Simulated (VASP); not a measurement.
Ba2SeS:

```
S Ba Se
1.0
     4.62449    0.00000    0.00000
     0.00000    4.62449    0.00000
     0.00000    0.00000    6.54121
S Ba Se
1 2 1
Direct
  0.00000 0.00000 0.00000
  0.00000 0.00000 0.50000
  0.50000 0.50000 0.00000
  0.50000 0.50000 0.50000
```

Base run:

```yaml
Program: VASP 6.6.1
Functional: PBEsol
Dispersion: D3(BJ)
Potentials_or_basis: VASP PAW PBE potentials, release 64 (S, Ba_sv, Se)
Cutoff: 500 eV
k_mesh: 4 × 4 × 4
Occupations: gaussian, width 0.01 eV
Spin: no spin polarisation
```

Its results: band gap on the k mesh 1.90 eV; pressure -2.7 GPa.

Question: The run is repeated on the same cell with these changes: dispersion from D3(BJ) to D4. What comes out?

Answer: Band gap on the k mesh 1.90 eV; pressure -1.9 GPa.

Caveats: the PAW data sets were made with another functional, which shifts forces and pressure a little; spin-orbit coupling is left out, which moves the levels of the heavy elements.

A k mesh can miss the band edges.

Wall times with 4 atoms in the input: PBEsol+D4 single point, 51 s on one MPI rank of Intel Xeon (Emerald Rapids); PBEsol+D3(BJ) single point, 71 s on one MPI rank of Intel Xeon 8481C. The times give a sense of scale, and aren't a controlled comparison. The hosts were shared with other jobs, which can slow a run.
